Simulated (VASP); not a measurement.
Input of a VASP 6.6.1 run:

POSCAR

```
B
1.0
    1.4264445444      0.8235581417      4.1467688503
   -1.4264445444      0.8235581417      4.1467688503
    0.0000000000     -1.6471162834      4.1467688503
B
4
Direct
    0.9336914556      0.9336914556      0.9336914556
    0.1979913678      0.1979913678      0.1979913678
    0.8020086322      0.8020086322      0.8020086322
    0.0663085444      0.0663085444      0.0663085444
```

File INCAR.step1:

```
SYSTEM = B
  ALGO = Normal
  EDIFF = 1E-5
  ENCUT = 550
  GGA = PE
  GGA_COMPAT = .FALSE.
  ISMEAR = 0
  LASPH = .TRUE.
  LCHARG = .FALSE.
  LREAL = .FALSE.
  LWAVE = .TRUE.
  NBANDS = 14
  NELM = 120
  PREC = Accurate
  SIGMA = 0.1
```

The input INCAR.step2:

```
SYSTEM = B
  ALGO = Normal
  EDIFF = 1E-6
  ENCUT = 550
  GGA_COMPAT = .FALSE.
  ISIF = 2
  ISMEAR = 0
  ISTART = 1
  LASPH = .TRUE.
  LCHARG = .FALSE.
  LMIXTAU = .TRUE.
  LREAL = .FALSE.
  LWAVE = .FALSE.
  METAGGA = R2SCAN
  NBANDS = 14
  NELM = 120
  PREC = Accurate
  SIGMA = 0.1
```

Contents of KPOINTS:

```
k-points
0
G
  12 12 12
  0 0 0
```

Potentials or basis: VASP PAW PBE potentials, release 64 (B).

The run is started by

```bash
$ cat potpaw_PBE.64/B/POTCAR > POTCAR
$ cp INCAR.step1 INCAR
$ mpirun -np 1 vasp_std > vasp.out
$ cp INCAR.step2 INCAR
$ mpirun -np 1 vasp_std > vasp.out
```

Problem. Estimate the pressure.

Solution. 0.2 GPa.

Problem. What does it give for the largest force?

Solution. 0.032 eV/Å.

Problem. What does it give for the band gap on the k mesh?

Solution. Zero (bands 6 and 7 overlap by 5.56 eV).

Forces in eV/Å, atoms in the order of the input:
```
B    0.000  0.000  0.032
B    0.000  0.000  0.016
B    0.000  0.000 -0.016
B    0.000  0.000 -0.032
```

Caveat: the PAW data sets were made with another functional, which shifts forces and pressure a little.

The r2SCAN single point behind this (4 atoms in its input) needed 14 min of wall time on one MPI rank of virtual AMD Turin. The host was shared, so the time is rough.
